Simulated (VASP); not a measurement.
Crystal: NiPt5.

```
CELL_PARAMETERS angstrom
2.77390 0.00000 0.00000
0.00000 2.77390 0.00000
0.00000 0.00000 11.76867
ATOMIC_POSITIONS crystal
Ni 0.00000 0.00000 0.00000
Pt 0.00000 0.00000 0.66667
Pt 0.50000 0.50000 0.83333
Pt 0.50000 0.50000 0.16667
Pt 0.00000 0.00000 0.33333
Pt 0.50000 0.50000 0.50000
```

- Program: VASP 6.6.1
- Task: relaxation of cell and atoms
- Functional: PBE
- Potentials or basis: VASP PAW PBE potentials, release 64 (Ni, Pt)
- Cutoff: 600 eV
- k mesh: 6 × 6 × 2
- Occupations: gaussian, width 0.1 eV
- Spin: collinear spin, ferromagnetic start
- Starting moments: [2.0, 0.0, 0.0, 0.0, 0.0, 0.0] μB

At the start: pressure -0.8 GPa; volume 15.09 Å³/atom.

Task: Where does the relaxation end?

Result: Over 15 steps the energy falls by 54.5 meV/atom and the volume is 14.83 Å³/atom (-1.7 %); space group P4/mmm (No. 123, to 0.1 Å) before and after; moment 1.44 μB per cell.

The path:
```tsv
step	energy change (eV)	largest force (eV/Å)	pressure (GPa)	volume (Å³)
1	0.0000	1.4453	-0.80	90.55
2	-0.1649	0.8597	0.31	89.57
3	-0.2386	0.9645	2.94	88.29
4	-0.2697	0.5081	-4.56	90.87
5	-0.2819	0.6542	-2.09	89.95
6	-0.3232	0.1846	0.75	88.68
7	-0.3236	0.1305	1.12	88.53
8	-0.3235	0.1094	-1.28	89.44
9	-0.3264	0.0679	-0.20	88.97
10	-0.3264	0.0691	-0.25	88.96
11	-0.3257	0.0992	0.48	88.75
12	-0.3264	0.0708	0.06	88.94
13	-0.3264	0.0690	0.10	88.95
14	-0.3267	0.0451	-0.03	88.97
15	-0.3270	0.0156	-0.05	88.98
```

Final structure:
```yaml
crystal:
  lattice:
    - [2.77457, 0.00000, 0.00000]
    - [0.00000, 2.77457, 0.00000]
    - [0.00000, 0.00000, 11.55905]
  atoms:
    - { symbol: Ni, position: [0.00000, 0.00000, 0.00000] }
    - { symbol: Pt, position: [0.00000, 0.00000, 0.67450] }
    - { symbol: Pt, position: [0.50000, 0.50000, 0.85043] }
    - { symbol: Pt, position: [0.50000, 0.50000, 0.14957] }
    - { symbol: Pt, position: [0.00000, 0.00000, 0.32550] }
    - { symbol: Pt, position: [0.50000, 0.50000, 0.50000] }
```

Caveat: the k points lie up to 0.38 Å⁻¹ apart in the final cell.

Run time: the PBE cell relaxation behind this (6 atoms in its input) needed 22 min of wall time on one MPI rank of Intel Xeon 8259CL. Command: `mpirun -np 1 vasp_std > vasp.out`. The host was shared, so the time is rough.
